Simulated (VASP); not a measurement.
Set up this calculation in VASP 6.6.1, as the native input.

```
Task                   : single point
Functional             : PBE
Potentials or basis    : VASP PAW PBE potentials, release 64 (Mg, Cd, O)
Cutoff                 : 600 eV
k mesh                 : 4 × 4 × 4
Occupations            : gaussian, width 0.2 eV
Spin                   : no spin polarisation
Dipole correction      : no
Further INCAR settings : ALGO = Normal; EDIFF = 1e-06; NBANDS = 34
```

The structure of MgCd3O2 lies in POSCAR:

```
MgCd3O2
1.0
    3.6683814173      2.1179409988      2.6563489733
   -3.6683814173      2.1179409988      2.6563489733
    0.0000000000     -4.2358819975      2.6563489733
Mg Cd O
1 3 2
Direct
    0.0000000000      0.0000000000      0.0000000000
    0.5000000000      0.5000000000      0.0000000000
    0.0000000000      0.5000000000      0.5000000000
    0.5000000000      0.0000000000      0.5000000000
    0.2408638034      0.2408638034      0.2408638034
    0.7591361966      0.7591361966      0.7591361966
```

One way to write it, as run:

INCAR

```
SYSTEM = MgCd3O2
PREC = Accurate
ENCUT = 600
EDIFF = 1E-6
ISMEAR = 0
SIGMA = 0.2
LREAL = .False.
LASPH = .True.
NELM = 120
ALGO = Normal
ISIF = 2
LWAVE = .False.
LCHARG = .True.
GGA = PE
LELF = .True.
LVHAR = .True.
NBANDS = 34
GGA_COMPAT = .False.
```

KPOINTS

```
Automatic mesh
0
Gamma
  4 4 4
  0 0 0
```

Potentials or basis: VASP PAW PBE potentials, release 64 (Mg, Cd, O).

Launch:

```console
$ cat potpaw_PBE.64/Mg/POTCAR potpaw_PBE.64/Cd/POTCAR potpaw_PBE.64/O/POTCAR > POTCAR
$ mpirun -np 1 vasp_std > vasp.out
```

Results of the run:

```yaml
Pressure: 0.5 GPa
Largest_force: 0.103 eV/Å
Band_gap_on_the_k_mesh: zero (bands 25 and 26 overlap by 0.76 eV)
```

Caveat: semilocal functionals underestimate gaps, and a narrow one can read as zero.

Run time: 48 s on 1 thread of AMD EPYC 7R43 64-Core Processor (Zen 3), on a shared host, peak memory 0.23 GiB.
